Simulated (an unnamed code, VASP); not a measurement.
**One calculation of MoS2, two programs**

Contents of INCAR:

```
SYSTEM = MoS2
  PREC = Accurate
  ENCUT = 400
  EDIFF = 1E-6
  ISMEAR = 0
  SIGMA = 0.04
  LREAL = .FALSE.
  LASPH = .TRUE.
  NELM = 120
  ALGO = Normal
  ISIF = 2
  LWAVE = .FALSE.
  LCHARG = .FALSE.
  LDIPOL = .TRUE.
  IDIPOL = 3
  DIPOL = 0.5 0.5 0.616
  GGA = PS
  IVDW = 12
  NBANDS = 20
  GGA_COMPAT = .FALSE.
  NELMDL = -8
```

The input KPOINTS:

```
regular mesh
0
G
  12 12 1
  0 0 0
```

POSCAR

```
MoS2
1.0
    3.1167683036      0.0000000000      0.0000000000
   -1.5583841518      2.6992005287      0.0000000000
    0.0000000000      0.0000000000     25.0491205147
S Mo
2 1
Direct
    0.6666666667      0.3333333333      0.5503706121
    0.6666666667      0.3333333333      0.6789697351
    0.3333333333      0.6666666667      0.6173511370
```

Input for the unnamed code:

```yaml
crystal:
  lattice:
    - [3.1167683036, 0.0, 0.0]
    - [-1.5583841518, 2.6992005287, 0.0]
    - [0.0, 0.0, 25.0491205147]
  atoms:
    - { symbol: S, position: [0.6666666667, 0.3333333333, 0.5503706121] }
    - { symbol: Mo, position: [0.3333333333, 0.6666666667, 0.617351137] }
    - { symbol: S, position: [0.6666666667, 0.3333333333, 0.6789697351] }
basis:
  ecutwfc: 420
kpoints:
  mp_grid: { grid: [12, 12, 1] }
hamiltonian:
  xc: pbesol
  dispersion: d3bj
scf:
  occupations: { method: gaussian, width: 0.04 }
  n_extra_bands: 7
  max_iter: 160
output:
  forces: true
  eigenvalues: true
  write_density: true
  write_potential: true
  elf: true
  volumetric_format: npy
efield:
  axis: 3
  dipole_correction: true
```

Alike in both runs: task single point; functional PBEsol; dispersion D3(BJ); k mesh 12 × 12 × 1; occupations gaussian, width 0.04 eV; no spin polarisation.

```csv
,VASP,unnamed code
version,VASP 6.6.1,unnamed code
potentials or method,"VASP PAW PBE potentials, release 64 (S, Mo_sv), cutoff 400 eV","scalar-relativistic, plane waves, PAW"
valence electrons in the cell,26,26
```

VASP gave:

- gap on the k mesh at the Fermi level (eV): 1.70
- least direct gap on the mesh (eV): 1.98
- rms of the force components (eV/Å): 0.864

**Question.** Which values does the unnamed code return?

**Answer.** gap on the k mesh at the Fermi level (eV): 1.70; least direct gap on the mesh (eV): 1.97; rms of the force components (eV/Å): 0.865.

VASP's potentials were made for PBE, not for PBEsol.

Run times:

|  | unnamed code | VASP |
| --- | --- | --- |
| wall time | 4.8 s | not given |
| run on | 2 threads | 1 core |
| processor | Intel Xeon 6975P-C (Granite Rapids) | AMD EPYC 7R43 (Zen 3) |
| launch command | `dft run input.yaml --threads 2 --pin off --max-ram 5120MiB --backend cpu --events-out ev --progress --plain --runs-dir out` | `mpirun -np 1 vasp_std > vasp.out` |

Each run was timed once on a host shared with other jobs, which can slow it. A run may also have computed things that aren't shown. The unnamed code was a development build.
